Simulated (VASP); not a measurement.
Write the native input for VASP 6.6.1 that does the following.

| Item | Value |
| --- | --- |
| Task | single point |
| Functional | PBEsol |
| Potentials or basis | VASP PAW PBE potentials, release 64 (S, W_sv) |
| Cutoff | 400 eV |
| k mesh | 12 × 12 × 1 |
| Occupations | gaussian, width 0.03 eV |
| Spin | no spin polarisation |
| Dipole correction | yes |
| Further INCAR settings | ALGO = Normal; EDIFF = 1e-06; NBANDS = 20; NELMDL = -8 |

The structure of WS2 lies in POSCAR:

```
WS2
1.0
    3.1458461868      0.0000000000      0.0000000000
   -1.5729230934      2.7243827142      0.0000000000
    0.0000000000      0.0000000000     30.0800000023
S W
2 1
Direct
    0.6666666667      0.3333333333      0.2328140679
    0.6666666667      0.3333333333      0.3369997619
    0.3333333333      0.6666666667      0.2849069149
```

These files were run (other wordings do the same):

INCAR

```
SYSTEM = WS2
PREC = Accurate
ENCUT = 400
EDIFF = 1E-6
ISMEAR = 0
SIGMA = 0.03
LREAL = .FALSE.
LASPH = .TRUE.
NELM = 120
ALGO = Normal
ISIF = 2
LWAVE = .FALSE.
LCHARG = .FALSE.
LDIPOL = .TRUE.
IDIPOL = 3
DIPOL = 0.5 0.5 0.285
GGA = PS
NBANDS = 20
GGA_COMPAT = .FALSE.
NELMDL = -8
```

KPOINTS

```
regular mesh
0
G
  12 12 1
  0 0 0
```

Potentials or basis: VASP PAW PBE potentials, release 64 (S, W_sv).

Run with:

```console
$ cat potpaw_PBE.64/S/POTCAR potpaw_PBE.64/W_sv/POTCAR > POTCAR
$ mpirun -np 1 vasp_std > vasp.out
```

It gave:

```json
{
 "Largest force": "0.019 eV/Å",
 "Band gap on the k mesh": "1.94 eV"
}
```

Caveat: the PAW data sets were made with another functional, which shifts forces and pressure a little; spin-orbit coupling is left out, which moves the levels of the heavy elements.

Run time: 2.4 min on 1 thread of Intel Xeon 8481C (shared host), peak memory 0.34 GiB.
